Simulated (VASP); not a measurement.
# Al33N32 (a cell with a defect) in VASP: further runs, part 2 of 2

VASP 6.6.1. The steps go on from the part before.

### Step 4. Single point, HSE06

Input file POSCAR:

```
Al33N32
1.0
    8.7554440000      0.0000000000      0.0000000000
    0.0000000000      8.7554440000      0.0000000000
    0.0000000000      0.0000000000      8.7554440000
Al N
33 32
Direct
    0.9992410000      0.9987240000      0.9982380000
    0.9943540000      0.9939300000      0.4983910000
    0.9943550000      0.4989400000      0.9934580000
    0.0005160000      0.5000650000      0.4996050000
    0.4993960000      0.9939500000      0.9934440000
    0.5005040000      0.0001430000      0.4995920000
    0.5005150000      0.5001410000      0.9995610000
    0.5235950000      0.5229860000      0.5223650000
    0.2503450000      0.2500130000      0.9992070000
    0.2278470000      0.2273850000      0.5205890000
    0.2519040000      0.7563490000      0.9930680000
    0.2507030000      0.7500190000      0.4992890000
    0.7566690000      0.2514780000      0.9930960000
    0.7503880000      0.2503190000      0.4992650000
    0.7517520000      0.7512930000      0.9980590000
    0.7568360000      0.7564850000      0.4979570000
    0.2504180000      0.9997290000      0.2495650000
    0.2520760000      0.9934990000      0.7558250000
    0.2281490000      0.5209370000      0.2268370000
    0.2507850000      0.4996960000      0.7495180000
    0.7567390000      0.9935460000      0.2509980000
    0.7518180000      0.9985330000      0.7507970000
    0.7504450000      0.4997530000      0.2498360000
    0.7569580000      0.4984040000      0.7559500000
    0.0000160000      0.2501540000      0.2496440000
    0.9938610000      0.2515950000      0.7559400000
    0.9938400000      0.7563920000      0.2511880000
    0.9988590000      0.7514040000      0.7508670000
    0.5212080000      0.2279380000      0.2272650000
    0.5000450000      0.2504200000      0.7496160000
    0.4999770000      0.7500850000      0.2499620000
    0.4987850000      0.7565690000      0.7561200000
    0.3762020000      0.3763120000      0.3761100000
    0.1257210000      0.1253950000      0.1249780000
    0.1129430000      0.1125260000      0.6376740000
    0.1129820000      0.6381010000      0.1122880000
    0.1258620000      0.6250120000      0.6245200000
    0.6381630000      0.1127980000      0.1124100000
    0.6252920000      0.1255190000      0.6245420000
    0.6252790000      0.6250150000      0.1250880000
    0.6389810000      0.6386830000      0.6382120000
    0.3755170000      0.3753390000      0.1398880000
    0.3757050000      0.3754550000      0.6096690000
    0.3757270000      0.8754910000      0.1262710000
    0.3757600000      0.8752980000      0.6230780000
    0.8757100000      0.3754460000      0.1262610000
    0.8755470000      0.3753650000      0.6230820000
    0.8755580000      0.8752160000      0.1227350000
    0.8756540000      0.8753220000      0.6267120000
    0.3754990000      0.1403090000      0.3749100000
    0.3757720000      0.1267240000      0.8750520000
    0.3757030000      0.6101530000      0.3750360000
    0.3756660000      0.6235910000      0.8748840000
    0.8757580000      0.1267140000      0.3749890000
    0.8755330000      0.1231340000      0.8748150000
    0.8754950000      0.6235650000      0.3750140000
    0.8756680000      0.6272320000      0.8748460000
    0.1405860000      0.3752880000      0.3748970000
    0.1270780000      0.3754510000      0.8750390000
    0.1270850000      0.8754900000      0.3750110000
    0.1235810000      0.8752200000      0.8747050000
    0.6103410000      0.3755160000      0.3750550000
    0.6239070000      0.3754200000      0.8748250000
    0.6238790000      0.8752460000      0.3749520000
    0.6276230000      0.8753530000      0.8748880000
```

Input file INCAR.step1:

```
SYSTEM = Al33N32
PREC = Accurate ; ENCUT = 520
EDIFF = 1E-5 ; ISMEAR = -1
SIGMA = 0.05 ; LREAL = Auto
LASPH = .True. ; NELM = 120
ALGO = Normal ; ISIF = 2
LWAVE = .True. ; NBANDS = 168
GGA = PE ; NELECT = 258.0
ISYM = -1 ; GGA_COMPAT = .False.
```

Input file INCAR.step2:

```
SYSTEM = Al33N32
PREC = Accurate ; ENCUT = 520
EDIFF = 1E-6 ; ISMEAR = -1
SIGMA = 0.05 ; LREAL = Auto
LASPH = .True. ; NELM = 120
ALGO = Normal ; ISIF = 2
LWAVE = .False. ; LCHARG = .True.
GGA = PE ; LHFCALC = .True.
HFSCREEN = 0.2079 ; PRECFOCK = Fast
LELF = .True. ; LVHAR = .True.
NBANDS = 168 ; ISTART = 1
NELECT = 258.0 ; ISYM = -1
GGA_COMPAT = .False.
```

Input file KPOINTS:

```
explicit points
1
Reciprocal
  0.25000000   0.25000000   0.25000000 1
```

Potentials or basis: VASP PAW PBE potentials, release 64 (Al, N).

Run with:

```console
cat potpaw_PBE.64/Al/POTCAR potpaw_PBE.64/N/POTCAR > POTCAR
cp INCAR.step1 INCAR
mpirun -np 1 vasp_std > vasp.out
cp INCAR.step2 INCAR
mpirun -np 1 vasp_std > vasp.out
```

OUTCAR:

```text
SYSTEM = Al33N32
   PREC = Accurate
   ENCUT = 520
   EDIFF = 1E-6
   ISMEAR = -1
   LREAL = Auto
   LASPH = .True.
   NELM = 120
   ISIF = 2
   GGA = PE
   LHFCALC = .True.
   HFSCREEN = 0.2079
   PRECFOCK = Fast
   ISTART = 1
   NELECT = 258.0
   ISYM = -1

 ion  position               nearest neighbor table
   1  0.999  0.999  0.998-  61 1.88  55 1.88  48 1.88  34 1.92  28 3.06  22 3.06  15 3.06  11 3.07
                            26 3.07  18 3.07  21 3.07  27 3.07  13 3.07   9 3.11  17 3.11  25 3.11
   2  0.994  0.994  0.498-  49 1.85  60 1.90  54 1.90  35 1.91  10 2.90  16 2.94  27 3.00  21 3.00
                            22 3.07  28 3.07  12 3.10  14 3.10  17 3.13  25 3.13  18 3.19  26 3.19
   3  0.994  0.499  0.993-  57 1.85  59 1.90  46 1.90  36 1.91  19 2.90  24 2.94  26 3.00  13 3.00
                            15 3.07  28 3.07  23 3.10  20 3.10   9 3.13  25 3.13  11 3.19  27 3.19
   4  0.001  0.500  0.500-  56 1.89  47 1.89  37 1.90  58 1.97  23 3.09  25 3.09  14 3.09  24 3.10
                            12 3.10  20 3.10  16 3.10  28 3.11  10 3.11  19 3.12  27 3.13  26 3.13
   5  0.499  0.994  0.993-  65 1.85  51 1.90  44 1.90  38 1.91  29 2.90  32 2.94  18 3.00  11 3.00
                            15 3.07  22 3.07  30 3.10  31 3.10  17 3.13   9 3.13  13 3.19  21 3.19
   6  0.501  0.000  0.500-  64 1.89  45 1.89  39 1.90  50 1.97  31 3.09  12 3.10  14 3.10  17 3.10
                            16 3.10  32 3.10  30 3.10  22 3.11  10 3.11  29 3.11  18 3.13  21 3.13
   7  0.501  0.500  1.000-  63 1.88  53 1.89  40 1.90  42 1.98  30 3.09  20 3.09  32 3.10  23 3.10
                            24 3.10   9 3.10  31 3.10  15 3.11  19 3.11  29 3.11  13 3.13  11 3.13
   8  0.524  0.523  0.522-  41 1.75  62 1.98  52 1.98  43 1.98  33 2.23  16 2.90  24 2.90  32 2.90
                            23 3.11  14 3.11  31 3.11  30 3.11  12 3.11  20 3.11
   9  0.250  0.250  0.999-  51 1.88  59 1.88  34 1.90  42 1.98  30 3.09  20 3.09  26 3.10  18 3.10
[... 33 lines left out ...]
  26  0.994  0.252  0.756-  55 1.85  47 1.90  59 1.90  35 1.91  10 2.91  13 2.94  24 3.00   3 3.00
                            22 3.07   1 3.07   9 3.10  14 3.10   4 3.13  20 3.13   2 3.19  18 3.20
  27  0.994  0.756  0.251-  48 1.85  56 1.90  60 1.90  36 1.91  19 2.92  21 2.94  16 3.00   2 3.00
                            15 3.07   1 3.07  17 3.10  23 3.10   4 3.13  12 3.13   3 3.19  11 3.20
  28  0.999  0.751  0.751-  49 1.88  57 1.88  61 1.88  37 1.92  22 3.06  15 3.06   1 3.06  24 3.07
                            16 3.07   2 3.07   3 3.07  11 3.07  18 3.07   4 3.11  12 3.12  20 3.12
  29  0.521  0.228  0.227-  38 1.75  42 1.97  50 1.97  62 1.99  33 2.24   5 2.90  13 2.91  21 2.92
                             9 3.11  17 3.11   7 3.11   6 3.11  23 3.12  14 3.12
[... 269 lines left out ...]

 Free energy of the ion-electron system (eV)
  ---------------------------------------------------
  ext. energy  EPLUGINS =         0.00000000
  ---------------------------------------------------
  free energy    TOTEN  =      -559.81725958 eV

  energy without entropy =     -559.81110875  energy(sigma->0) =     -559.81418417

 E-fermi :  10.1703     XC(G=0):  -9.0616

 val. band max:        9.9011062785   @ k =   0.2500   0.2500   0.2500
 cond. band min:      10.4733778786   @ k =   0.2500   0.2500   0.2500
 fundamental gap:      0.5722716001
 Fermi energy:        10.1703196292

 k-point     1 :       0.2500    0.2500    0.2500
  band No.  band energies     occupation
      1     -11.5789      2.00000
      2     -10.7752      2.00000
      3     -10.5178      2.00000
      4     -10.5160      2.00000
      5     -10.1462      2.00000
      6      -9.9829      2.00000
[... 133 lines left out ...]
    140      12.2602      0.00000
    141      12.4649      0.00000
 [bands above 141 left out]

------------------------ aborting loop because EDIFF is reached ----------------------------------------

  FORCE on cell =-STRESS in cart. coord.  units (eV):
  Direction    XX          YY          ZZ          XY          YZ          ZX
  --------------------------------------------------------------------------------------
  -------------------------------------------------------------------------------------
  Total       -7.6147428     -7.5804928     -7.5946702     -1.4182454     -1.2594578     -1.3510294
  in kB      -18.1773806    -18.0956212    -18.1294646     -3.3855360     -3.0064894     -3.2250827
  external PRESSURE =     -18.1341554 kB  Pullay stress =       0.0000000 kB

 VOLUME and BASIS-vectors are now :
 -----------------------------------------------------------------------------
  energy-cutoff  :      520.00
  volume of cell :      671.17
      direct lattice vectors                 reciprocal lattice vectors
     8.755444000  0.000000000  0.000000000     0.114214653  0.000000000  0.000000000
     0.000000000  8.755444000  0.000000000     0.000000000  0.114214653  0.000000000
     0.000000000  0.000000000  8.755444000     0.000000000  0.000000000  0.114214653

 POSITION                                       TOTAL-FORCE (eV/Angst)
 -----------------------------------------------------------------------------------
      8.74880      8.74427      8.74002        -0.033305     -0.018513     -0.006754
      8.70601      8.70230      4.36363        -0.046334     -0.033390      0.057079
      8.70602      4.36844      8.69817        -0.042538      0.047607     -0.022331
      0.00452      4.37829      4.37426        -0.054744      0.028713      0.027755
      4.37243      8.70247      8.69804         0.026222     -0.022646     -0.007463
      4.38213      0.00125      4.37415         0.015601     -0.046701      0.028144
[... 57 lines left out ...]
      5.46234      7.66317      3.28287         0.007599     -0.005485     -0.020494
      5.49512      7.66410      7.66003        -0.047910     -0.010890     -0.015297
 -----------------------------------------------------------------------------------
    total drift:                                0.011098      0.008558      0.011665

  FREE ENERGIE OF THE ION-ELECTRON SYSTEM (eV)
  ---------------------------------------------------
  free  energy   TOTEN  =      -559.8172595803 eV

  energy  without entropy=     -559.8111087545  energy(sigma->0) =     -559.81418417
```

OUTCAR.step1:

```text
SYSTEM = Al33N32
   PREC = Accurate
   ENCUT = 520
   EDIFF = 1E-5
   ISMEAR = -1
   LREAL = Auto
   LASPH = .True.
[... 513 lines left out ...]
      4.38213      0.00125      4.37415         0.012684      0.055316      0.025402
[... 57 lines left out ...]
      5.46234      7.66317      3.28287        -0.000082     -0.006350     -0.017606
      5.49512      7.66410      7.66003        -0.003742     -0.010900     -0.015477
 -----------------------------------------------------------------------------------
    total drift:                                0.007206      0.007447      0.014115

  FREE ENERGIE OF THE ION-ELECTRON SYSTEM (eV)
  ---------------------------------------------------
  free  energy   TOTEN  =      -477.8096134924 eV

  energy  without entropy=     -477.7403711339  energy(sigma->0) =     -477.77499231
```

Wall time 22 min (1 thread of AMD EPYC 7R13 (Zen 3), shared host); peak memory 0.94 GiB.

Results:

| Quantity | Value |
| --- | --- |
| Free energy | -559.8173 eV |
| Largest force | 0.265 eV/Å |

Forces on the atoms (eV/Å):
```
Al  -0.033 -0.019 -0.007
Al  -0.046 -0.033  0.057
Al  -0.043  0.048 -0.022
Al  -0.055  0.029  0.028
Al   0.026 -0.023 -0.007
Al   0.016 -0.047  0.028
Al   0.014  0.022 -0.031
Al  -0.078 -0.062 -0.057
Al  -0.012 -0.013 -0.028
Al   0.068  0.073 -0.043
Al  -0.034  0.046 -0.010
Al  -0.022  0.065  0.031
Al   0.027 -0.020 -0.009
Al   0.050 -0.016  0.031
Al   0.023  0.040 -0.006
Al   0.038  0.054  0.066
Al  -0.022 -0.040 -0.008
Al  -0.048 -0.017  0.053
Al   0.057 -0.039  0.084
Al  -0.031  0.038  0.068
Al   0.015 -0.009 -0.013
Al   0.013 -0.015  0.044
Al   0.042  0.034 -0.009
Al   0.026  0.065  0.060
Al  -0.039 -0.027 -0.021
Al  -0.017 -0.037  0.037
Al  -0.010  0.031 -0.031
Al  -0.009  0.029  0.032
Al  -0.045  0.056  0.066
Al   0.035 -0.025  0.059
Al   0.040  0.059 -0.028
Al   0.058  0.036  0.035
Al   0.005 -0.001 -0.007
N    0.017  0.026  0.016
N    0.128  0.138 -0.136
N    0.124 -0.140  0.117
N    0.016 -0.034 -0.024
N   -0.119  0.123  0.113
N   -0.021  0.021 -0.027
N   -0.023 -0.027  0.014
N   -0.153 -0.157 -0.150
N    0.000 -0.011 -0.027
N    0.010 -0.002 -0.007
N   -0.002 -0.015 -0.017
N   -0.003 -0.018 -0.004
N    0.004 -0.012 -0.018
N    0.007 -0.013 -0.004
N    0.004 -0.005  0.029
N   -0.001 -0.009 -0.062
N   -0.001 -0.011 -0.013
N   -0.005 -0.011 -0.022
N    0.009 -0.012 -0.005
N    0.001 -0.003 -0.025
N   -0.004 -0.011 -0.017
N    0.004  0.045 -0.011
N    0.008 -0.004 -0.022
N   -0.001 -0.061 -0.011
N   -0.008 -0.010 -0.018
N   -0.010 -0.012 -0.023
N   -0.008 -0.017 -0.018
N    0.044 -0.007 -0.006
N    0.009 -0.002 -0.005
N    0.008 -0.015 -0.020
N    0.008 -0.005 -0.020
N   -0.048 -0.011 -0.015
```

Caveat: the cell carries a net charge on a neutralising background, which shifts energy and pressure; the cell is charged against a uniform background, so pressure and absolute levels hang on convention; the PAW data sets were made with another functional, which shifts forces and pressure a little.

### Step 5. Single point, PBEsol, collinear spin

Input file INCAR:

```
SYSTEM = Al33N32
PREC     = Accurate       ! precision mode
ENCUT    = 520            ! plane-wave cutoff, eV
EDIFF    = 1E-6           ! SCF threshold, eV
ISMEAR   = -1             ! smearing method
SIGMA    = 0.05           ! smearing width, eV
LREAL    = Auto         
LASPH    = .True.         ! aspherical terms in the spheres
NELM     = 200            ! most SCF steps
ALGO     = Normal         ! electronic algorithm
ISIF     = 2              ! what is computed and relaxed
LWAVE    = .False.        ! write WAVECAR
LCHARG   = .True.         ! write CHGCAR
ISPIN    = 2              ! spin polarisation
MAGMOM   = 0 0 0 0 0 0 0 0.182 0 0.182 0 0 0 0 0 0 0 0 0.182 0 0 0 0 0 0 0 0 0 0.182 0 0 0 0.182 0 0 0 0 0 0 0 0 0.182 0.182 0 0 0 0 0 0 0.182 0 0.182 0 0 0 0 0 0.182 0 0 0 0.182 0 0 0 ! initial moments
LORBIT   = 11             ! projections on sites
GGA      = PS             ! functional
LELF     = .True.         ! ELF
LVHAR    = .True.       
NELECT   = 258.0        
ISYM     = -1           
NBANDS   = 172            ! bands
GGA_COMPAT= .False.
```

KPOINTS is that of step 4.

Input file POSCAR:

```
Al33N32
1.0
    8.7554440000      0.0000000000      0.0000000000
    0.0000000000      8.7554440000      0.0000000000
    0.0000000000      0.0000000000      8.7554440000
Al N
33 32
Direct
    0.9992390000      0.9987250000      0.9982380000
    0.9943550000      0.9939320000      0.4983950000
    0.9943540000      0.4989400000      0.9934590000
    0.0005130000      0.5000690000      0.4996100000
    0.4993980000      0.9939500000      0.9934430000
    0.5005060000      0.0001420000      0.4995930000
    0.5005150000      0.5001420000      0.9995600000
    0.5235960000      0.5229830000      0.5223650000
    0.2503470000      0.2500150000      0.9992050000
    0.2278490000      0.2273890000      0.5205810000
    0.2519010000      0.7563520000      0.9930690000
    0.2507020000      0.7500210000      0.4992890000
    0.7566700000      0.2514790000      0.9930910000
    0.7503910000      0.2503190000      0.4992620000
    0.7517490000      0.7512940000      0.9980560000
    0.7568320000      0.7564840000      0.4979570000
    0.2504190000      0.9997290000      0.2495650000
    0.2520740000      0.9934990000      0.7558260000
    0.2281440000      0.5209320000      0.2268400000
    0.2507840000      0.4996970000      0.7495210000
    0.7567400000      0.9935430000      0.2510000000
    0.7518160000      0.9985300000      0.7507980000
    0.7504470000      0.4997510000      0.2498360000
    0.7569540000      0.4984020000      0.7559530000
    0.0000150000      0.2501530000      0.2496440000
    0.9938600000      0.2515970000      0.7559410000
    0.9938370000      0.7563910000      0.2511890000
    0.9988550000      0.7514030000      0.7508680000
    0.5212090000      0.2279300000      0.2272580000
    0.5000430000      0.2504200000      0.7496150000
    0.4999750000      0.7500830000      0.2499630000
    0.4987790000      0.7565650000      0.7561210000
    0.3762120000      0.3763100000      0.3761020000
    0.1257230000      0.1253950000      0.1249770000
    0.1129460000      0.1125310000      0.6376730000
    0.1129800000      0.6381000000      0.1122900000
    0.1258620000      0.6250140000      0.6245230000
    0.6381690000      0.1127930000      0.1124040000
    0.6252940000      0.1255190000      0.6245410000
    0.6252790000      0.6250150000      0.1250880000
    0.6389790000      0.6386840000      0.6382170000
    0.3755190000      0.3753390000      0.1398870000
    0.3757080000      0.3754560000      0.6096680000
    0.3757300000      0.8754950000      0.1262720000
    0.3757600000      0.8752990000      0.6230790000
    0.8757120000      0.3754450000      0.1262610000
    0.8755460000      0.3753680000      0.6230830000
    0.8755570000      0.8752150000      0.1227340000
    0.8756530000      0.8753220000      0.6267140000
    0.3755020000      0.1403080000      0.3749070000
    0.3757740000      0.1267240000      0.8750520000
    0.3757050000      0.6101520000      0.3750370000
    0.3756630000      0.6235920000      0.8748880000
    0.8757620000      0.1267130000      0.3749900000
    0.8755330000      0.1231320000      0.8748120000
    0.8754940000      0.6235660000      0.3750170000
    0.8756660000      0.6272330000      0.8748480000
    0.1405860000      0.3752870000      0.3748970000
    0.1270780000      0.3754550000      0.8750430000
    0.1270850000      0.8754940000      0.3750120000
    0.1235790000      0.8752210000      0.8747060000
    0.6103460000      0.3755160000      0.3750520000
    0.6239060000      0.3754210000      0.8748240000
    0.6238790000      0.8752460000      0.3749520000
    0.6276210000      0.8753500000      0.8748860000
```

Run with:

```console
cat potpaw_PBE.64/Al/POTCAR potpaw_PBE.64/N/POTCAR > POTCAR
mpirun -np 1 vasp_std > vasp.out
```

It took 9.8 min on 1 thread of AMD EPYC 7R13 (Zen 3), shared host; peak memory 0.97 GiB.

It converged, with:

```
Free energy                                           : -503.2827 eV
Largest force                                         : 0.125 eV/Å
Net moment                                            : 0.00 μB per cell
Valence electrons inside the program's atomic spheres : Al 0.81, 0.82, 0.80, 0.84, 0.86 (each value once); N 3.83, 3.87, 3.79, 3.78 (each value once)
```

Forces in eV/Å, atoms in the order of the input:
```
Al   0.032  0.046  0.058
Al   0.046  0.059  0.056
Al   0.051  0.048  0.071
Al   0.071  0.042  0.041
Al   0.026  0.069  0.084
Al   0.029  0.079  0.041
Al   0.027  0.036  0.095
Al  -0.028 -0.012 -0.007
Al  -0.038 -0.038  0.097
Al   0.016  0.021  0.007
Al  -0.043 -0.055  0.089
Al  -0.047 -0.064  0.050
Al  -0.073 -0.031  0.089
Al  -0.080 -0.042  0.050
Al  -0.050 -0.033  0.068
Al  -0.060 -0.044  0.070
Al  -0.047  0.085 -0.032
Al  -0.057  0.081 -0.049
Al   0.006  0.010  0.031
Al  -0.056  0.057 -0.062
Al  -0.084  0.089 -0.025
Al  -0.059  0.059 -0.030
Al  -0.087  0.053 -0.035
Al  -0.072  0.070 -0.039
Al   0.087 -0.052 -0.046
Al   0.082 -0.047 -0.065
Al   0.088 -0.069 -0.042
Al   0.065 -0.044 -0.040
Al   0.004  0.006  0.014
Al   0.053 -0.051 -0.070
Al   0.058 -0.070 -0.054
Al   0.062 -0.062 -0.063
Al  -0.003 -0.010 -0.016
N   -0.014 -0.005 -0.014
N   -0.041 -0.031  0.040
N   -0.044  0.036 -0.049
N   -0.012  0.009  0.018
N    0.054 -0.044 -0.052
N    0.020 -0.006  0.016
N    0.019  0.016 -0.013
N    0.034  0.031  0.036
N    0.006 -0.007 -0.027
N    0.004 -0.008  0.002
N    0.002 -0.013 -0.011
N    0.001 -0.019 -0.006
N    0.005 -0.008 -0.011
N    0.006 -0.009 -0.006
N    0.004 -0.005 -0.003
N   -0.001 -0.008 -0.025
N    0.004 -0.010 -0.008
N   -0.002 -0.004 -0.019
N    0.002 -0.003 -0.010
N    0.004 -0.005 -0.025
N   -0.003 -0.004 -0.013
N    0.004  0.013 -0.010
N    0.006 -0.006 -0.018
N    0.000 -0.024 -0.011
N   -0.007 -0.004 -0.013
N   -0.002 -0.008 -0.022
N   -0.001 -0.016 -0.014
N    0.012 -0.006 -0.007
N    0.018 -0.009 -0.011
N    0.006 -0.011 -0.020
N    0.006 -0.006 -0.016
N   -0.010 -0.010 -0.014
```

Levels at points of the mesh, in eV from the Fermi level:
Spin up:
```csv
k point,band 126,band 127,band 128,band 129,band 130,band 131,band 132,band 133
"(0.25, 0.25, 0.25)",-3.96,-3.84,-3.83,-0.10,0.14,0.14,0.75,1.29
```
Spin down:
```tsv
k point	band 126	band 127	band 128	band 129	band 130	band 131	band 132	band 133
(0.25, 0.25, 0.25)	-3.96	-3.84	-3.83	-0.10	0.14	0.14	0.75	1.29
```

Caveat: the cell carries a net charge on a neutralising background, which shifts energy and pressure; the cell is charged against a uniform background, so pressure and absolute levels hang on convention; the PAW data sets were made with another functional, which shifts forces and pressure a little.
